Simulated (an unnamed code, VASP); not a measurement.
Two plane-wave programs on AlNi

```
Al Ni
1.0
     1.89291   -1.89288    0.00000
     2.26732    2.26729    0.00000
     0.00000    0.00000    2.90044
Al Ni
1 1
Direct
  0.00000 0.00000 0.00000
  0.50000 0.50000 0.50000
```

Change from the starting cell: normal strain along x -0.0733, normal strain along y +0.1100.

Alike in both runs: task single point; functional PBE; k mesh 16 × 16 × 16; occupations gaussian, width 0.15 eV; no spin polarisation.

```csv
,VASP,unnamed code
version,VASP 6.6.1,unnamed code
potentials or method,"VASP PAW PBE potentials, release 64 (Al, Ni)","scalar-relativistic, plane waves, PAW"
plane-wave cutoff (eV),520,520
valence electrons in the cell,13,21
```

```csv
,VASP,unnamed code,unnamed code less VASP
gap on the k mesh at the Fermi level (eV),none,none,-
pressure (GPa),-3.2,-3.0,+0.20
"traceless stress, the component that is largest in VASP (GPa)",-6.59,-6.46,+0.126
```

A gap of «none» marks a metal or a gap that the smearing closes. With one functional, cell and mesh, what is left measures potentials, basis and numerics. VASP's potentials hold 13 valence electrons a cell and the unnamed code's 21, so a difference there can come from the potentials and not from the codes. The unnamed code's warnings: near symmetry operations not taken.

Run times:

|  | VASP | unnamed code |
| --- | --- | --- |
| wall time | not given | 28 s |
| run on | 1 core | 2 threads |
| processor | Intel Xeon Platinum 8259CL (Skylake/Cascade Lake) | Arm Neoverse N1 |
| launch command | `mpirun -np 1 vasp_std > vasp.out` | `dft run input.yaml --threads 2 --pin off --max-ram 4096MiB --backend cpu --events-out ev --progress --plain --runs-dir out` |

Each run was timed once on a host shared with other jobs, which can slow it. A time includes anything else that the run computed. The unnamed code was a development build.
